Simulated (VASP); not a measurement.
Mg:

```
Mg
1.0
     3.20930    0.00000    0.00000
    -1.60465    2.77934    0.00000
     0.00000    0.00000    5.21030
Mg
2
Cartesian
  0.0000 1.8529 1.3026
  1.6047 0.9264 3.9077
```

* Program: VASP 6.6.1
* Task: relaxation of cell and atoms
* Functional: PBEsol
* Potentials or basis: VASP PAW PBE potentials, release 64 (Mg)
* Cutoff: 600 eV
* k mesh: 7 × 7 × 4
* Occupations: methfessel-paxton, width 0.1 eV
* Spin: no spin polarisation

At the start: pressure -1.0 GPa; volume 23.24 Å³/atom.

Question: Where does the relaxation end?

Answer: Over 10 steps the energy falls by 8.1 meV/atom and the volume is 22.66 Å³/atom (-2.5 %); space group P6_3/mmc (No. 194, to 0.1 Å) before and after.

Step by step:
| step | energy change (eV) | largest force (eV/Å) | pressure (GPa) | volume (Å³) |
| --- | --- | --- | --- | --- |
| 1 | 0.0000 | 0.0000 | -0.99 | 46.47 |
| 2 | -0.0117 | 0.0000 | -0.25 | 45.51 |
| 3 | -0.0127 | 0.0000 | -0.01 | 45.24 |
| 4 | -0.0136 | 0.0000 | 0.51 | 44.69 |
| 5 | -0.0136 | 0.0000 | 0.72 | 44.48 |
| 6 | -0.0137 | 0.0000 | 0.60 | 44.60 |
| 7 | -0.0160 | 0.0000 | 0.22 | 45.07 |
| 8 | -0.0160 | 0.0000 | 0.18 | 45.13 |
| 9 | -0.0160 | 0.0000 | 0.17 | 45.14 |
| 10 | -0.0162 | 0.0000 | 0.01 | 45.33 |

Final structure:
```cif
data_structure
_symmetry_space_group_name_H-M 'P 1'
_symmetry_Int_Tables_number 1
_cell_length_a 3.1275
_cell_length_b 3.1275
_cell_length_c 5.3511
_cell_angle_alpha 90.000
_cell_angle_beta 90.000
_cell_angle_gamma 120.000
_cell_volume 45.33
loop_
_atom_site_label
_atom_site_type_symbol
_atom_site_fract_x
_atom_site_fract_y
_atom_site_fract_z
_atom_site_occupancy
Mg1 Mg 0.33333 0.66667 0.25000 1
Mg2 Mg 0.66667 0.33333 0.75000 1
```

Caveat: the PAW data sets were made with another functional, which shifts forces and pressure a little.

Time and hardware: the PBEsol cell relaxation behind this (2 atoms in its input) took 98 s on one MPI rank of Intel Xeon 8481C. Launch command: `mpirun -np 1 vasp_std > vasp.out`. The host was shared with other jobs, which can slow a run.
